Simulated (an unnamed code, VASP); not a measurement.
K3Pd in VASP and in the unnamed code

```
CELL_PARAMETERS angstrom
-2.62675 2.62675 5.86755
2.62675 -2.62675 5.86755
2.62675 2.62675 -5.86755
ATOMIC_POSITIONS crystal
K 0.50000 0.50000 0.00000
K 0.25000 0.75000 0.50000
K 0.75000 0.25000 0.50000
Pd 0.00000 0.00000 0.00000
```

Alike in both runs: task relaxation of cell and atoms; functional PBE; k mesh 12 × 12 × 12; occupations gaussian, width 0.1 eV; no spin polarisation.

|  | VASP | unnamed code |
| --- | --- | --- |
| version | VASP 6.6.1 | unnamed code |
| potentials or method | VASP PAW PBE potentials, release 64 (K_sv, Pd) | scalar-relativistic, plane waves, PAW |
| plane-wave cutoff (eV) | 600 | 420 |
| valence electrons in the cell | 37 | 45 |

|  | VASP | unnamed code | unnamed code less VASP |
| --- | --- | --- | --- |
| gap on the k mesh at the Fermi level, each at its own relaxed structure (eV) | none | none | - |
| relaxed volume (Å³/atom) | 38.81 | 38.78 | -0.027 |
| relaxed length of the cell vector where the two differ most in proportion (Å) | 6.145 | 6.032 | -0.1123 |

A gap of «none» marks a metal or a gap that the smearing closes. VASP's potentials hold 37 valence electrons a cell and the unnamed code's 45, so a difference there can come from the potentials and not from the codes.

Time and hardware:

|  | VASP | unnamed code |
| --- | --- | --- |
| wall time | not given | 147 s |
| run on | 2 cores (one MPI rank each) | 1 thread |
| processor | AMD EPYC 9R45 (Zen 5) | AMD EPYC 9B45 (Zen 5) |
| launch command | `mpirun -np 2 vasp_std > vasp.out` | `dft run input.yaml --threads 1 --pin off --max-ram 2560MiB --backend cpu --events-out ev --progress --plain --runs-dir out` |

Each run was timed once on a shared host, so it is rough. The unnamed code's time covers its whole relaxation, of 14 steps. The unnamed code was a development build. These times show the scale of the cost.
